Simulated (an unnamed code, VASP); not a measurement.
**One calculation of MoSeS, two programs**

```
S Mo Se
1.0
     3.14625    0.00000    0.00000
    -1.57312    2.72473    0.00000
     0.00000    0.00000   24.52000
S Mo Se
1 1 1
Cartesian
  0.0000 1.8165 13.5724
  1.5731 0.9082 15.1120
  0.0000 1.8165 16.8256
```

Alike in both runs: task single point; functional PBEsol; dispersion D3(BJ); k mesh 12 × 12 × 1; occupations gaussian, width 0.04 eV; no spin polarisation.

|  | VASP | unnamed code |
| --- | --- | --- |
| version | VASP 6.6.1 | unnamed code |
| potentials or method | VASP PAW PBE potentials, release 64 (S, Mo_sv, Se) | scalar-relativistic, plane waves, PAW |
| plane-wave cutoff (eV) | 400 | 420 |
| valence electrons in the cell | 26 | 36 |

|  | VASP | unnamed code | unnamed code less VASP |
| --- | --- | --- | --- |
| gap on the k mesh at the Fermi level (eV) | 1.68 | 1.68 | -0.003 |
| least direct gap on the mesh (eV) | 1.91 | 1.91 | -0.003 |
| rms of the force components (eV/Å) | 0.035 | 0.017 | -0.0182 |

VASP's potentials were made for PBE, not for PBEsol, and the unnamed code warns of the same on its side. Atom by atom the forces differ by 0.024 eV/Å (rms over components). VASP's potentials hold 26 valence electrons a cell and the unnamed code's 36, so a difference there can come from the potentials and not from the codes.

Run times:

- unnamed code: 8.2 s of wall time on 2 threads of an AMD EPYC 7R43 (Zen 3), started by `dft run input.yaml --threads 2 --pin off --max-ram 5120MiB --backend cpu --events-out ev --progress --plain --runs-dir out`.

Each run was timed once on a shared host, so it is rough. A time includes anything else that the run computed. The unnamed code was a development build.
